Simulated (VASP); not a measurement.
Input of a VASP 6.6.1 run:

INCAR

```
PREC     = Accurate       # precision mode
ENCUT    = 600            # plane-wave cutoff, eV
EDIFF    = 1E-6           # SCF threshold, eV
ISMEAR   = 0              # smearing method
SIGMA    = 0.2            # smearing width, eV
LREAL    = False          # projectors in reciprocal space
LASPH    = True           # aspherical terms in the spheres
NELM     = 120            # most SCF steps
ALGO     = Normal         # electronic algorithm
ISIF     = 2              # what is computed and relaxed
LWAVE    = False          # write WAVECAR
LCHARG   = False          # write CHGCAR
GGA      = PE             # functional
NBANDS   = 41             # bands
GGA_COMPAT= False
```

Contents of KPOINTS:

```
Automatic mesh
0
Gamma
  3 3 4
```

File POSCAR:

```
Sn3C5
1.0
    6.4043450345      0.0000000000      0.0000000000
   -3.2021725172      5.5463254944      0.0000000000
    0.0000000000      0.0000000000      3.4091222418
Sn C
3 5
Direct
    0.3336749940      0.0000000000      0.0000000000
    0.0000000000      0.3336749940      0.0000000000
    0.6663250060      0.6663250060      0.0000000000
    0.8616557988      0.0000000000      0.5000000000
    0.0000000000      0.8616557988      0.5000000000
    0.1383442012      0.1383442012      0.5000000000
    0.3333333333      0.6666666667      1.0022410256
    0.6666666667      0.3333333333     -0.0022410256
```

Potentials or basis: VASP PAW PBE potentials, release 64 (Sn_d, C).

The run is started by

```console
$ cat potpaw_PBE.64/Sn_d/POTCAR potpaw_PBE.64/C/POTCAR > POTCAR
$ mpirun -np 1 vasp_std > vasp.out
```

Task: What does it give for the largest force?

Result: 0.140 eV/Å.

Task: Estimate the band gap on the k mesh.

Result: Zero (bands 31 and 32 overlap by 2.92 eV).

Forces on the atoms (eV/Å):
```
Sn   0.029  0.000  0.000
Sn  -0.015  0.025  0.000
Sn  -0.015 -0.025  0.000
C   -0.140  0.000  0.000
C    0.070 -0.121  0.000
C    0.070  0.121  0.000
C    0.000  0.000 -0.001
C    0.000  0.000  0.001
```

Caveat: the k points lie up to 0.46 Å⁻¹ apart, too coarse for converged energies and pressures of a metal; spin-orbit coupling is left out, which moves the levels of the heavy elements.

The PBE single point behind this (8 atoms in its input) took 65 s (wall time) on one MPI rank of Intel Xeon 8481C. The host was shared with other jobs, which can slow a run.
